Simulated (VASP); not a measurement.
**CsLa4: single point with PBE**

CsLa4:

```xyz
5
Lattice="4.5754 -5.9270 0.0000 4.5754 5.9270 0.0000 0.0000 0.0000 3.8345" Properties=species:S:1:pos:R:3 pbc="T T T"
Cs    0.0000    0.0000    0.0000
La    6.3250    0.0000    1.9173
La    2.8259    0.0000    1.9173
La    4.5754   -2.5757    0.0000
La    4.5754    2.5757    0.0000
```

The cell was generated, and may not be a known phase.

```
Program             : VASP 6.6.1
Task                : single point
Functional          : PBE
Potentials or basis : VASP PAW PBE potentials, release 64 (Cs_sv, La)
Cutoff              : 520 eV
k mesh              : 6 × 6 × 10
Occupations         : gaussian, width 0.1 eV
Spin                : no spin polarisation
```

* Pressure: 0.1 GPa
* Largest force: 0.012 eV/Å
* Band gap on the k mesh: zero (an odd number of electrons rules out a gap without spin polarisation)

Forces in eV/Å, atoms in the order of the input:
```
Cs   0.000  0.000  0.000
La  -0.012  0.000  0.000
La   0.012  0.000  0.000
La   0.000  0.006  0.000
La   0.000 -0.006  0.000
```

Levels at points of the mesh, in eV from the Fermi level:
| k point | band 23 | band 24 | band 25 | band 26 | band 27 | band 28 | band 29 | band 30 |
| --- | --- | --- | --- | --- | --- | --- | --- | --- |
| (0.00, 0.00, 0.00) | -1.33 | -1.09 | -0.96 | -0.67 | 0.48 | 0.62 | 0.89 | 0.90 |
| (0.50, 0.00, 0.00) | -1.29 | -1.23 | -1.03 | -0.40 | 0.08 | 0.37 | 0.63 | 0.71 |
| (0.50, 0.50, 0.00) | -1.04 | -0.88 | -0.78 | -0.76 | -0.42 | -0.08 | -0.04 | 0.78 |
| (0.00, 0.00, 0.50) | -0.36 | -0.33 | -0.29 | -0.19 | -0.13 | -0.09 | 0.31 | 0.32 |
| (0.50, 0.00, 0.50) | -0.98 | -0.77 | -0.56 | -0.40 | -0.27 | 0.08 | 0.37 | 0.58 |
| (0.50, 0.50, 0.50) | -1.23 | -1.15 | -0.99 | -0.72 | 0.52 | 0.87 | 0.90 | 1.00 |

Run time: 35 min on 1 thread of Intel(R) Xeon(R) Platinum 8559C (Emerald Rapids) (shared host), peak memory 0.68 GiB.

Caveat: spin-orbit coupling is left out, which moves the levels of the heavy elements.
